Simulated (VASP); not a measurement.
# Ba4Te11 (a cell with a defect): single point with PBE

Ba4Te11 (a cell with a defect):

```
Ba Te
1.0
     0.00000    0.00000   -8.80484
    -8.05498    0.00000   -4.40242
     0.00000    8.05498   -4.40242
Ba Te
4 11
Direct
  0.00758 0.50931 0.46606
  0.49782 0.52026 0.50116
  0.49782 0.00116 0.02026
  0.00758 0.96606 0.00931
  0.68562 0.30352 0.80352
  0.49770 0.20813 0.31262
  0.00297 0.20119 0.28427
  0.19897 0.47971 0.97971
  0.68204 0.50206 0.00206
  0.81291 0.99927 0.49927
  0.30144 0.00968 0.50968
  0.30400 0.71066 0.21066
  0.80594 0.68991 0.18991
  0.00297 0.78427 0.70119
  0.49770 0.81262 0.70813
```

This cell differs from its parent crystal: atoms taken out, then relaxed in part.

```
Program                : VASP 6.6.1
Task                   : single point
Functional             : PBE
Potentials or basis    : VASP PAW PBE potentials, release 64 (Ba_sv, Te)
Cutoff                 : 400 eV
k mesh                 : 4 × 4 × 4
Occupations            : gaussian, width 0.05 eV
Spin                   : no spin polarisation
Dipole correction      : no
Further INCAR settings : ALGO = Normal; EDIFF = 1e-06; NBANDS = 66
```

```yaml
Pressure: 0.1 GPa
Largest_force: 0.027 eV/Å
Band_gap_on_the_k_mesh: 0.75 eV
```

Forces on the atoms (eV/Å):
```
Ba   0.009  0.024 -0.005
Ba   0.016  0.015  0.005
Ba  -0.015 -0.016  0.005
Ba  -0.024 -0.009 -0.005
Te  -0.006  0.006  0.006
Te   0.002  0.006 -0.018
Te   0.004  0.002  0.006
Te   0.008 -0.008 -0.005
Te   0.005 -0.005 -0.013
Te  -0.005  0.005  0.003
Te   0.000  0.000  0.008
Te   0.004 -0.004  0.017
Te   0.010 -0.010  0.010
Te  -0.002 -0.004  0.006
Te  -0.006 -0.002 -0.018
```

Stress tensor (GPa, compression positive):
```
-0.50  0.34  0.22
 0.34 -0.50 -0.22
 0.22 -0.22  1.31
```

Levels at points of the mesh, in eV from the valence-band top:
```csv
k point,band 51,band 52,band 53,band 54,band 55,band 56
"(0.00, 0.00, 0.00)",-0.50,-0.40,-0.31,0.85,1.12,1.56
"(0.50, 0.00, 0.00)",-0.39,-0.24,-0.24,1.05,1.21,1.31
"(0.50, 0.50, 0.00)",-0.50,-0.38,-0.16,1.13,1.34,1.64
"(0.50, 0.50, 0.50)",-0.59,-0.36,0.00,1.13,1.23,1.24
"(0.00, 0.50, 0.00)",-0.47,-0.36,-0.33,1.09,1.24,1.28
"(0.00, 0.50, 0.50)",-0.66,-0.46,-0.45,0.90,1.09,1.61
```

Wall time 18 min on 1 thread of AMD EPYC 9R14 (Zen 4) (shared host), peak memory 0.75 GiB.

Caveat: the cell differs from its parent crystal (atoms taken out, then relaxed in part); spin-orbit coupling is left out, which moves the levels of the heavy elements.
